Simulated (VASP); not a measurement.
# Li2MgTl in VASP: further runs, part 2 of 2

VASP 6.6.1.

## Step 3: Single point, PBE

Contents of INCAR:

```
SYSTEM = Li2MgTl
PREC     = Accurate       ! precision mode
ENCUT    = 650            ! plane-wave cutoff, eV
EDIFF    = 1E-6           ! SCF threshold, eV
ISMEAR   = -1             ! smearing method
SIGMA    = 0.1            ! smearing width, eV
LREAL    = .False.        ! projectors in reciprocal space
LASPH    = .True.         ! aspherical terms in the spheres
NELM     = 120            ! most SCF steps
ALGO     = Normal         ! electronic algorithm
ISIF     = 2              ! what is computed and relaxed
LWAVE    = .False.        ! write WAVECAR
LCHARG   = .True.         ! write CHGCAR
GGA      = PE             ! functional
LELF     = .True.         ! ELF
LVHAR    = .True.       
NBANDS   = 31             ! bands
GGA_COMPAT= .False.
```

Contents of KPOINTS:

```
Automatic mesh
0
Gamma
  3 3 3
  0 0 0
```

Contents of POSCAR:

```
Li2MgTl
1.0
    5.5723300000      0.3962510000      0.2990380000
   -1.4036920000      4.4761460000     -0.3941170000
   -0.1070220000      0.3470290000      6.2004910000
Li Tl Mg
4 2 2
Direct
    0.3967567233     -0.0084760781      0.5942815007
    0.9939924570      0.1961870013      0.8094304332
    0.4664741806      0.5565348321      0.3371043249
    0.4476887321      0.1723195410      0.0493430468
    0.7824056245      0.1188044678      0.2660897092
    0.1308032506      0.7620056073      0.1193091356
    0.5701223287      0.6830313949      0.9062533989
    0.9032590667      0.5996954687      0.5370191480
```

Potentials or basis: VASP PAW PBE potentials, release 64 (Li_sv, Tl_d, Mg).

Run with:

```console
$ cat potpaw_PBE.64/Li_sv/POTCAR potpaw_PBE.64/Tl_d/POTCAR potpaw_PBE.64/Mg/POTCAR > POTCAR
$ mpirun -np 1 vasp_std > vasp.out
```

OUTCAR:

```text
SYSTEM = Li2MgTl
   PREC = Accurate
   ENCUT = 650
   EDIFF = 1E-6
   ISMEAR = -1
   LREAL = .False.
   LASPH = .True.
   NELM = 120
   ISIF = 2
   GGA = PE

 ion  position               nearest neighbor table
   1  0.397  0.992  0.594-   7 2.79   5 2.88   8 2.97
   2  0.994  0.196  0.809-   8 2.72   7 3.02   5 3.03   6 3.09   6 3.21
   3  0.466  0.557  0.337-   4 2.50   6 2.72   8 2.75   7 2.77   5 2.85   5 3.03
   4  0.448  0.172  0.049-   6 2.33   5 2.41   3 2.50   7 2.52   7 2.67
   5  0.782  0.119  0.266-   4 2.41   8 2.76   3 2.85   1 2.88   6 2.96   2 3.03   3 3.03   7 3.07
                             8 3.21   6 3.32   6 3.78
   6  0.131  0.762  0.119-   4 2.33   3 2.72   7 2.84   8 2.88   5 2.96   2 3.09   2 3.21   5 3.32
                             7 3.39   5 3.78   8 3.88
   7  0.570  0.683  0.906-   4 2.52   4 2.67   3 2.77   1 2.79   6 2.84   8 2.97   2 3.02   5 3.07
                             6 3.39
   8  0.903  0.600  0.537-   2 2.72   3 2.75   5 2.76   6 2.88   1 2.97   7 2.97   5 3.21   6 3.88

  LATTYP: Found a triclinic cell.
 ALAT       =     4.7076068712
 B/A-ratio  =     2.4592153122
 C/A-ratio  =     1.6352264296
 COS(alpha) =     0.0026293822
 COS(beta)  =     0.5911123344
 COS(gamma) =     0.7137103377

  Lattice vectors:

 A1 = (   1.4036920000,  -4.4761460000,   0.3941170000)
 A2 = (  -2.8719680000,  -9.0015140000,   6.6896870000)
 A3 = (   1.5107140000,  -4.8231750000,  -5.8063740000)

Analysis of symmetry for initial positions (statically):
=====================================================================
 Subroutine PRICEL returns:
 Original cell was already a primitive cell.

 Routine SETGRP: Setting up the symmetry group for a
 triclinic supercell.

 Subroutine GETGRP returns: Found  1 space group operations
 (whereof  1 operations were pure point group operations)
 out of a pool of  2 trial point group operations.

The static configuration has the point symmetry C_1 .

Analysis of symmetry for dynamics (positions and initial velocities):
[... 136 lines left out ...]
   LORBIT       =      0    0 simple, 1 ext, 2 COOP (PROOUT), +10 PAW based schemes
   GGA     = PE    functional components
   LHFCALC =     F    Hartree Fock is set to
   AEXX    =    0.0000 exact exchange contribution
   IVDW    =     0    specifies the selected vdW correction
   LEPSILON=     F    determine dielectric tensor
   LRPA    =     F    only Hartree local field effects (RPA)
 non-spin polarized calculation
  energy-cutoff  :      650.00
  volume of cell :      158.88
 maximum number of plane-waves:      5998
 NGX is ok and might be reduce to    48

 number of electron      41.9999994 magnetization

 Free energy of the ion-electron system (eV)
  ---------------------------------------------------
  ext. energy  EPLUGINS =         0.00000000
  ---------------------------------------------------
  free energy    TOTEN  =       -14.04642558 eV

  energy without entropy =      -13.95333096  energy(sigma->0) =      -13.99987827

 E-fermi :   3.9532     XC(G=0):  -8.8614

 val. band max:        3.9427461629   @ k =  -0.3333   0.3333   0.0000
 cond. band min:       4.0003532159   @ k =   0.0000   0.3333   0.0000
 fundamental gap:      0.0576070531
 Fermi energy:         3.9531665445

 k-point     1 :       0.0000    0.0000    0.0000
  band No.  band energies     occupation
      1     -42.8537      2.00000
      2     -42.8430      2.00000
      3     -42.8253      2.00000
      4     -42.6541      2.00000
      5      -8.2834      2.00000
      6      -8.1238      2.00000
[... 465 lines left out ...]
     30       9.1066      0.00000
     31       9.5984      0.00000

------------------------ aborting loop because EDIFF is reached ----------------------------------------

  FORCE on cell =-STRESS in cart. coord.  units (eV):
  Direction    XX          YY          ZZ          XY          YZ          ZX
  --------------------------------------------------------------------------------------
  -------------------------------------------------------------------------------------
  Total        4.3276654      8.6863237      4.3362422      0.1408775     -0.7047501     -0.4794173
  in kB       43.6406593     87.5938534     43.7271479      1.4206247     -7.1067782     -4.8344977
  external PRESSURE =      58.3205535 kB  Pullay stress =       0.0000000 kB

 VOLUME and BASIS-vectors are now :
 -----------------------------------------------------------------------------
  energy-cutoff  :      650.00
  volume of cell :      158.88
      direct lattice vectors                 reciprocal lattice vectors
     5.572330000  0.396251000  0.299038000     0.175546536  0.055045844 -0.000050829
    -1.403692000  4.476146000 -0.394117000    -0.014810899  0.217666722 -0.012438008
    -0.107022000  0.347029000  6.200491000    -0.009407692  0.011180624  0.160489414

 POSITION                                       TOTAL-FORCE (eV/Angst)
 -----------------------------------------------------------------------------------
      0.75546      4.80165      3.41271         0.003104      0.484920     -0.083688
      5.17684      1.55293      5.23879        -0.000770     -0.079152      0.271778
      1.78207      2.79296      2.01037        -0.277831     -0.140043      0.525656
      2.24750      0.96585      0.37191        -0.195782      0.383783     -0.560151
      4.16458      0.93416      1.83703         0.411649      0.154404      0.614226
     -0.35351      3.50408      0.47857        -0.550899     -1.295462     -0.455305
      2.12115      3.59776      5.52051         0.626812     -0.083460     -0.786200
      4.13400      3.22860      3.36354        -0.016284      0.575011      0.473684
 -----------------------------------------------------------------------------------
    total drift:                               -0.000596      0.000519     -0.000495

  FREE ENERGIE OF THE ION-ELECTRON SYSTEM (eV)
  ---------------------------------------------------
  free  energy   TOTEN  =       -14.0464255804 eV

  energy  without entropy=      -13.9533309595  energy(sigma->0) =      -13.99987827
```

Run time: 79 s. Hardware: 1 thread of Intel Xeon (Emerald Rapids), shared host; peak memory 0.35 GiB.

What came out:

* Free energy: -14.0464 eV
* Pressure: 5.8 GPa
* Largest force: 1.480 eV/Å
* Band gap on the k mesh: zero (bands 21 and 22 overlap by 0.89 eV)

Forces in eV/Å, atoms in the order of the input:
```
Li   0.003  0.485 -0.084
Li  -0.001 -0.079  0.272
Li  -0.278 -0.140  0.526
Li  -0.196  0.384 -0.560
Tl   0.412  0.154  0.614
Tl  -0.551 -1.295 -0.455
Mg   0.627 -0.083 -0.786
Mg  -0.016  0.575  0.474
```

Stress tensor (GPa, compression positive):
```
 4.36  0.14 -0.48
 0.14  8.76 -0.71
-0.48 -0.71  4.37
```

Levels at points of the mesh, in eV from the Fermi level:
| k point | band 19 | band 20 | band 21 | band 22 | band 23 | band 24 |
| --- | --- | --- | --- | --- | --- | --- |
| (0.00, 0.00, 0.00) | -1.68 | -0.92 | 0.30 | 0.98 | 1.46 | 1.70 |

Caveat: the k points lie up to 0.46 Å⁻¹ apart, too coarse for converged energies and pressures of a metal; spin-orbit coupling is left out, which moves the levels of the heavy elements.

## Step 4: Single point, PBE

Contents of INCAR:

```
SYSTEM = Li2MgTl
ALGO     = Normal         ! electronic algorithm
EDIFF    = 1E-6           ! SCF threshold, eV
ENCUT    = 650            ! plane-wave cutoff, eV
GGA      = PE             ! functional
GGA_COMPAT= .False.      
ISIF     = 2              ! what is computed and relaxed
ISMEAR   = -1             ! smearing method
LASPH    = .True.         ! aspherical terms in the spheres
LCHARG   = .False.        ! write CHGCAR
LREAL    = .False.        ! projectors in reciprocal space
LWAVE    = .False.        ! write WAVECAR
NBANDS   = 31             ! bands
NELM     = 120            ! most SCF steps
PREC     = Accurate       ! precision mode
SIGMA    = 0.1            ! smearing width, eV
```

Contents of KPOINTS:

```
k-points
0
Gamma
  3 3 3
  0 0 0
```

Contents of POSCAR:

```
Li2MgTl
1.0
    5.5723300000      0.3962510000      0.2990380000
   -1.4036920000      4.4761460000     -0.3941170000
   -0.1070220000      0.3470290000      6.2004910000
Li Tl Mg
4 2 2
Direct
    0.3626029293     -0.0063397609      0.5777901037
    0.9617179232      0.1871692806      0.8056251337
    0.3528531282      0.5399404509      0.3518994249
    0.4551301494      0.1653022800      0.0228167784
    0.7957228895      0.1421705375      0.2589176316
    0.1460330556      0.7717909032      0.1203832862
    0.5352465210      0.6415350555      0.9297305362
    0.9057161847      0.6616445463      0.5457972292
```

Run with:

```console
$ cat potpaw_PBE.64/Li_sv/POTCAR potpaw_PBE.64/Tl_d/POTCAR potpaw_PBE.64/Mg/POTCAR > POTCAR
$ mpirun -np 1 vasp_std > vasp.out
```

Wall time 69 s (1 thread of Intel Xeon (Emerald Rapids), shared host); peak memory 0.35 GiB.

Results (log left out):

* Free energy: -13.4772 eV
* Pressure: 6.8 GPa
* Largest force: 2.460 eV/Å
* Band gap on the k mesh: zero (bands 21 and 22 overlap by 0.78 eV)

Forces in eV/Å, atoms in the order of the input:
```
Li   0.514  0.731  0.197
Li  -0.045  0.136  0.198
Li   1.060 -0.950  1.173
Li   0.197 -0.054 -0.229
Tl  -0.005  0.296  0.716
Tl  -2.217 -0.617 -0.870
Mg   1.285  0.804 -1.398
Mg  -0.788 -0.346  0.213
```

Stress tensor (GPa, compression positive):
```
 6.34 -0.83 -1.26
-0.83 10.63 -2.05
-1.26 -2.05  3.43
```

Levels at points of the mesh, in eV from the Fermi level:
```tsv
k point	band 18	band 19	band 20	band 21	band 22	band 23	band 24	band 25
(0.00, 0.00, 0.00)	-2.68	-1.67	-0.81	0.26	1.13	1.26	1.77	2.08
```

Caveat: the k points lie up to 0.46 Å⁻¹ apart, too coarse for converged energies and pressures of a metal; spin-orbit coupling is left out, which moves the levels of the heavy elements.

## Step 5: The runs side by side

```tsv
cell	gap on the mesh (eV)	pressure (GPa)	largest force (eV/Å)
as given, atomic positions A	none	6.6	1.92
as given, atomic positions B	none	5.8	1.48
as given, atomic positions C	none	6.8	2.46
```

Alike in all rows: task single point; level PBE; potentials or basis VASP PAW PBE potentials, release 64 (Li_sv, Tl_d, Mg); no spin polarisation; k mesh 3 × 3 × 3; cutoff (eV) 650; smearing fermi-dirac 0.1 eV.

Caveats: all runs use coarse meshes; spin-orbit coupling is left out, which moves the levels of the heavy elements.

Total energies depend on the potentials used, so only differences within one code and one set of settings carry meaning.

The gap in the log of VASP goes by the Fermi energy; the results here count the filled bands.